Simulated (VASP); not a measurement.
Here is a VASP 6.6.1 calculation.

INCAR

```
SYSTEM = MgO
ALGO = Normal
DIPOL = 0.5 0.5 0.500
EDIFF = 1E-6
ENCUT = 520
GGA = PS
IDIPOL = 3
ISIF = 2
ISMEAR = 0
LASPH = .True.
LCHARG = .False.
LDIPOL = .True.
LREAL = Auto
LWAVE = .False.
NBANDS = 56
NELM = 80
PREC = Accurate
SIGMA = 0.05
```

KPOINTS

```
k-points
0
Gamma
  8 8 1
  0 0 0
```

The input POSCAR:

```
MgO
1.0
    2.9804294380      0.0000000000      0.0000000000
    0.0000000000      2.9804294380      0.0000000000
    0.0000000000      0.0000000000     34.9673368010
Mg O
10 10
Direct
    0.5000000000      0.5000000000      0.2294289775
    1.0000000000      0.0000000000      0.2889304588
    0.5000000000      0.5000000000      0.3493471430
    1.0000000000      0.0000000000      0.4095908783
    0.5000000000      0.5000000000      0.4698659151
    1.0000000000      0.0000000000      0.5301340849
    0.5000000000      0.5000000000      0.5904091218
    1.0000000000      0.0000000000      0.6506528570
    0.5000000000      0.5000000000      0.7110695411
    0.0000000000      0.0000000000      0.7705710224
    1.0000000000      0.0000000000      0.2280820500
    0.5000000000      0.5000000000      0.2891630058
    1.0000000000      0.0000000000      0.3493089799
    0.5000000000      0.5000000000      0.4095984475
    1.0000000000      0.0000000000      0.4698647610
    0.5000000000      0.5000000000      0.5301352392
    1.0000000000      0.0000000000      0.5904015527
    0.5000000000      0.5000000000      0.6506910202
    0.0000000000      0.0000000000      0.7108369941
    0.5000000000      0.5000000000      0.7719179498
```

Potentials or basis: VASP PAW PBE potentials, release 64 (Mg, O).

The run is started by

```sh
$ cat potpaw_PBE.64/Mg/POTCAR potpaw_PBE.64/O/POTCAR > POTCAR
$ mpirun -np 1 vasp_std > vasp.out
```

(1) Predict the band gap on the k mesh.

(2) Predict the largest force.

Answers

(1) 3.74 eV.

(2) 0.019 eV/Å.

Caveat: the PAW data sets were made with another functional, which shifts forces and pressure a little.

Cost: the PBEsol single point behind this (20 atoms in its input) took 12 min of wall time on one MPI rank of Intel Xeon Platinum 8375C (Ice Lake). The host was shared with other jobs, which can slow a run.
